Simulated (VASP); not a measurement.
# B16P16H (a cell with a defect) in VASP: notebook

Runs on B16P16H (a cell with a defect). Level: PBE. Tasks: single point.

Everything below comes from runs of VASP 6.6.1. Logs are shortened: lines on timing, memory, paths and dates and some standing lists are left out, and cuts for length are marked.

## Step 1: The cell of the first run

The cell holds a defect, 33 atoms: a = 7.878 Å, b = 7.878 Å, c = 7.878 Å, α = 109.47°, β = 109.47°, γ = 109.47°.

## Step 2: Single point, PBE, collinear spin

File INCAR:

```
PREC     = Accurate       # precision mode
ENCUT    = 420            # plane-wave cutoff, eV
EDIFF    = 1E-6           # SCF threshold, eV
ISMEAR   = 0              # smearing method
SIGMA    = 0.01           # smearing width, eV
LREAL    = Auto         
LASPH    = True           # aspherical terms in the spheres
NELM     = 200            # most SCF steps
ALGO     = Normal         # electronic algorithm
ISIF     = 2              # what is computed and relaxed
LWAVE    = False          # write WAVECAR
LCHARG   = False          # write CHGCAR
ISPIN    = 2              # spin polarisation
MAGMOM   = 0.02 0 0 0.02 0 0.03 0 0.03 0 0 0.02 0.02 0.02 0.03 0.02 0.03 0 0 0 0.01 0 0 0 0 0 0 0.01 0 0.01 0 0 0.01 0.41 # initial moments
LORBIT   = 11             # projections on sites
NUPDOWN  = 1.0            # fixed moment
GGA      = PE             # functional
NBANDS   = 90             # bands
GGA_COMPAT= False
```

File KPOINTS:

```
Automatic mesh
0
Gamma
  1 1 1
  0.25 0.25 0.25
```

File POSCAR:

```
B16P16H
1.0
   -4.5480984000      4.5480984000     -4.5480984000
    4.5480984000      4.5480984000      4.5480984000
    4.5480984000     -4.5480984000     -4.5480984000
B P H
16 16 1
Direct
    0.0012451628      0.0005535931     -0.0014625328
   -0.0003978546      0.2488794725      0.7485152705
   -0.0003989957      0.4988895964      0.4985034001
    0.0012296028      0.7489126051      0.2501680251
    0.2495849218     -0.0011020533      0.7485184845
    0.2480897135      0.2473890549      0.4970144895
    0.2495840850      0.4988950083      0.2485228864
    0.2510349153      0.7489404467     -0.0014329736
    0.4995947293     -0.0011076277      0.4985019723
    0.4995972165      0.2488781176      0.2485190143
    0.4978574874      0.4971540540     -0.0013535891
    0.4978444149      0.7490185341      0.7467680656
    0.7496148332      0.0005144580      0.2501449249
    0.7496419194      0.2503167339     -0.0014328328
    0.7497079342      0.4971127847      0.7467399271
    0.7496413003      0.7489404584      0.4999306235
   -0.0001906355     -0.0008948260      0.7483956056
   -0.0002469434      0.2492388588      0.4988641118
   -0.0001924485      0.4987752542      0.2487280442
   -0.0005750134      0.7489156986     -0.0014572677
    0.2499507135     -0.0009455294      0.4988709368
    0.2499561764      0.2492518196      0.2486838365
    0.2491916577      0.4986844867     -0.0014785779
    0.2491859889      0.7488954844      0.7483089585
    0.4994824148     -0.0008981435      0.2487268187
    0.4993882934      0.2484888440     -0.0014791589
    0.5000033431      0.4993039661      0.7489319776
    0.4993876560      0.7488946477      0.4981086267
    0.7496186971     -0.0012531105     -0.0014542476
    0.7495991907      0.2484740602      0.7483053237
    0.7495998344      0.4986811298      0.4981011182
    0.7496143354      0.7489141608      0.2483790304
    0.7467740495      0.7457381876      0.9951535729
```

Potentials or basis: VASP PAW PBE potentials, release 64 (B, P, H).

On the command line:

```sh
$ cat potpaw_PBE.64/B/POTCAR potpaw_PBE.64/P/POTCAR potpaw_PBE.64/H/POTCAR > POTCAR
$ mpirun -np 1 vasp_std > vasp.out
```

OUTCAR:

```text
PREC = Accurate
   ENCUT = 420
   EDIFF = 1E-6
   ISMEAR = 0
   LREAL = Auto
   LASPH = True
   NELM = 200
   ISIF = 2
   ISPIN = 2
   LORBIT = 11
   NUPDOWN = 1.0
   GGA = PE

 ion  position               nearest neighbor table
   1  0.001  0.001  0.999-  17 1.96  22 1.96  29 1.98  20 1.98
   2  1.000  0.249  0.749-  30 1.97  23 1.97  17 1.97  18 1.97
   3  1.000  0.499  0.499-  31 1.97  24 1.97  19 1.97  18 1.97
   4  0.001  0.749  0.250-  19 1.96  21 1.96  32 1.98  20 1.98
   5  0.250  0.999  0.749-  26 1.97  24 1.97  17 1.97  21 1.97
   6  0.248  0.247  0.497-  18 1.97  21 1.97  22 1.97  27 1.98
[... 24 lines left out ...]
  31  0.750  0.499  0.498-  15 1.96  16 1.97  10 1.97   3 1.97
  32  0.750  0.749  0.248-  13 1.98   4 1.98  11 1.98  16 1.98
  33  0.747  0.746  0.995-

  LATTYP: Found a body centered cubic cell.
 ALAT       =     9.0961968000

  Lattice vectors:

 A1 = (  -4.5480984000,   4.5480984000,  -4.5480984000)
 A2 = (   4.5480984000,   4.5480984000,   4.5480984000)
 A3 = (   4.5480984000,  -4.5480984000,  -4.5480984000)

Analysis of symmetry for initial positions (statically):
=====================================================================
 Subroutine PRICEL returns:
 Original cell was already a primitive cell.

 Routine SETGRP: Setting up the symmetry group for a
 body centered cubic supercell.

 Subroutine GETGRP returns: Found  1 space group operations
 (whereof  1 operations were pure point group operations)
 out of a pool of 48 trial point group operations.

The static configuration has the point symmetry C_1 .

Analysis of symmetry for dynamics (positions and initial velocities):
=====================================================================
 Subroutine PRICEL returns:
 Original cell was already a primitive cell.

 Routine SETGRP: Setting up the symmetry group for a
 body centered cubic supercell.

 Subroutine GETGRP returns: Found  1 space group operations
 (whereof  1 operations were pure point group operations)
 out of a pool of 48 trial point group operations.

The dynamic configuration has the point symmetry C_1 .

Analysis of structural, dynamic, and magnetic symmetry:
=====================================================================
 Subroutine PRICEL returns:
 Original cell was already a primitive cell.

 Routine SETGRP: Setting up the symmetry group for a
 body centered cubic supercell.

 Subroutine GETGRP returns: Found  1 space group operations
[... 184 lines left out ...]
  ext. energy  EPLUGINS =         0.00000000
  ---------------------------------------------------
  free energy    TOTEN  =      -205.44170707 eV

  energy without entropy =     -205.44170707  energy(sigma->0) =     -205.44170707

 E-fermi :   6.3759     XC(G=0): -10.9015

 val. band max:        6.6943697316   @ k =   0.2500   0.2500   0.2500
 cond. band min:       7.6201075348   @ k =   0.2500   0.2500   0.2500
 fundamental gap:      0.9257378032
 Fermi energy:         6.7611589736

 spin component 1

 k-point     1 :       0.2500    0.2500    0.2500
  band No.  band energies     occupation
      1      -7.2321      1.00000
      2      -6.9069      1.00000
      3      -6.9069      1.00000
      4      -6.9068      1.00000
      5      -4.7049      1.00000
      6      -4.3371      1.00000
[... 68 lines left out ...]
     75       9.9407      0.00000
     76       9.9407      0.00000
 Fermi energy:         6.3759121688

 spin component 2

 k-point     1 :       0.2500    0.2500    0.2500
  band No.  band energies     occupation
      1      -7.1018      1.00000
      2      -6.8886      1.00000
      3      -6.8886      1.00000
      4      -6.8879      1.00000
      5      -4.5684      1.00000
      6      -4.3076      1.00000
[... 68 lines left out ...]
     75       9.9643      0.00000
     76       9.9643      0.00000
 [bands above 76 left out]

------------------------ aborting loop because EDIFF is reached ----------------------------------------

  FORCE on cell =-STRESS in cart. coord.  units (eV):
  Direction    XX          YY          ZZ          XY          YZ          ZX
  --------------------------------------------------------------------------------------
  -------------------------------------------------------------------------------------
  Total        2.7805155      2.7763872      2.7767567      0.0029737     -0.0057722     -0.0061357
  in kB       11.8382185     11.8206423     11.8222151      0.0126609     -0.0245756     -0.0261231
  external PRESSURE =      11.8270253 kB  Pullay stress =       0.0000000 kB

 VOLUME and BASIS-vectors are now :
 -----------------------------------------------------------------------------
  energy-cutoff  :      420.00
  volume of cell :      376.31
      direct lattice vectors                 reciprocal lattice vectors
    -4.548098400  4.548098400 -4.548098400     0.000000000  0.109936056 -0.109936056
     4.548098400  4.548098400  4.548098400     0.109936056  0.109936056  0.000000000
     4.548098400 -4.548098400 -4.548098400     0.109936056  0.000000000 -0.109936056

 POSITION                                       TOTAL-FORCE (eV/Angst)
 -----------------------------------------------------------------------------------
      4.53830     -4.53327     -4.54459         0.000155      0.001098     -0.000454
     -0.01004      2.27390     -6.81868         0.000625     -0.000036     -0.000250
     -0.01004      4.54804     -4.54453        -0.001054     -0.000022      0.000531
      4.53832      2.27393      2.26275         0.000164      0.000021     -0.001696
      6.81229      2.27389      0.00361         0.000224      0.000016     -0.000289
      2.25728     -0.00698     -2.26366        -0.000533     -0.000335      0.000220
[... 25 lines left out ...]
      1.12647      5.68580     -1.13284        -0.001486      0.000829      0.001583
      4.52135      2.26204     -4.53077         0.004637      0.003125     -0.003608
 -----------------------------------------------------------------------------------
    total drift:                               -0.004310      0.000321     -0.000318

  FREE ENERGIE OF THE ION-ELECTRON SYSTEM (eV)
  ---------------------------------------------------
  free  energy   TOTEN  =      -205.4417070696 eV

  energy  without entropy=     -205.4417070696  energy(sigma->0) =     -205.44170707

 total charge

# of ion       s       p       d       tot
------------------------------------------
    1        0.657   1.276   0.000   1.933
    2        0.654   1.285   0.000   1.939
    3        0.654   1.285   0.000   1.939
    4        0.657   1.276   0.000   1.933
    5        0.654   1.285   0.000   1.939
    6        0.657   1.280   0.000   1.937
[... 25 lines left out ...]
   32        0.986   1.570   0.000   2.556
   33        0.460   0.022   0.000   0.482
--------------------------------------------------
tot         26.699  45.857   0.000  72.556

 magnetization (x)

# of ion       s       p       d       tot
------------------------------------------
    1        0.006   0.010   0.000   0.016
    2       -0.000   0.002   0.000   0.002
    3       -0.000   0.002   0.000   0.002
    4        0.006   0.010   0.000   0.016
    5       -0.000   0.002   0.000   0.002
    6        0.010   0.026   0.000   0.035
[... 25 lines left out ...]
   32        0.004  -0.005   0.000  -0.001
   33        0.235   0.002   0.000   0.237
--------------------------------------------------
tot          0.345   0.148   0.000   0.493
```

OSZICAR:

```text
N       E                     dE             d eps       ncg     rms          rms(c)
DAV:   1     0.336685953643E+03    0.33669E+03   -0.49850E+04   360   0.108E+03
DAV:   2    -0.185521882026E+03   -0.52221E+03   -0.48872E+03   454   0.200E+02
DAV:   3    -0.216081926854E+03   -0.30560E+02   -0.30035E+02   448   0.457E+01
DAV:   4    -0.216663075063E+03   -0.58115E+00   -0.57610E+00   448   0.701E+00
DAV:   5    -0.216679868553E+03   -0.16793E-01   -0.16731E-01   416   0.101E+00    0.288E+01
DAV:   6    -0.206983034121E+03    0.96968E+01   -0.18534E+01   390   0.100E+01    0.158E+01
DAV:   7    -0.205524730044E+03    0.14583E+01   -0.40394E+00   424   0.478E+00    0.450E+00
DAV:   8    -0.205427128570E+03    0.97601E-01   -0.38572E-01   398   0.173E+00    0.104E+00
DAV:   9    -0.205437204647E+03   -0.10076E-01   -0.21690E-02   416   0.438E-01    0.465E-01
DAV:  10    -0.205440190972E+03   -0.29863E-02   -0.18753E-03   382   0.134E-01    0.194E-01
DAV:  11    -0.205441526631E+03   -0.13357E-02   -0.16472E-03   376   0.117E-01    0.805E-02
DAV:  12    -0.205441662353E+03   -0.13572E-03   -0.16982E-04   414   0.404E-02    0.621E-02
DAV:  13    -0.205441691723E+03   -0.29369E-04   -0.19451E-05   400   0.143E-02    0.339E-02
DAV:  14    -0.205441706289E+03   -0.14566E-04   -0.20278E-05   368   0.140E-02    0.587E-03
DAV:  15    -0.205441707070E+03   -0.78075E-06   -0.61373E-07   200   0.281E-03
   1 F= -.20544171E+03 E0= -.20544171E+03  d E =-.604815E-16  mag=     1.0000
```

Run time: 3.1 min. Hardware: 1 thread of Intel Xeon (Emerald Rapids), shared host; peak memory 0.5 GiB.

Results:

```
Free energy                                           : -205.4417 eV
Pressure                                              : 1.2 GPa
Largest force                                         : 0.007 eV/Å
Net moment                                            : 1.00 μB per cell
Site moments                                          : B +0.02, +0.00, +0.04, +0.03 (each value once); P +0.00, -0.00 (each value once); H +0.24 μB
Valence electrons inside the program's atomic spheres : B 1.93, 1.94 (each value once); P 2.57, 2.56 (each value once); H 0.48
```

Forces in eV/Å, atoms in the order of the input:
```
B    0.000  0.001  0.000
B    0.001  0.000  0.000
B   -0.001  0.000  0.001
B    0.000  0.000 -0.002
B    0.000  0.000  0.000
B   -0.001  0.000  0.000
B    0.000  0.000  0.000
B   -0.002  0.000  0.000
B   -0.001  0.000  0.001
B    0.001  0.000  0.000
B   -0.001 -0.001  0.001
B   -0.001 -0.001  0.000
B    0.002  0.000  0.000
B    0.000  0.000  0.002
B    0.000 -0.001  0.001
B    0.001 -0.002  0.000
P    0.001  0.000  0.000
P    0.000 -0.001  0.001
P    0.000  0.001  0.000
P    0.001  0.000  0.001
P   -0.001  0.000 -0.001
P   -0.001  0.000  0.001
P    0.000  0.000 -0.001
P   -0.001  0.000  0.001
P    0.000  0.000 -0.001
P    0.001  0.000  0.000
P   -0.001 -0.001  0.001
P    0.001  0.000  0.001
P   -0.001  0.000 -0.001
P   -0.001  0.001  0.001
P   -0.001  0.001 -0.001
P   -0.001  0.001  0.002
H    0.005  0.003 -0.004
```

Caveat: the k points lie up to 0.98 Å⁻¹ apart, too coarse for converged energies, forces and pressures; the total moment is fixed, so each spin has its own Fermi level and the state may be an excited one.

[end of part 1 of 3]
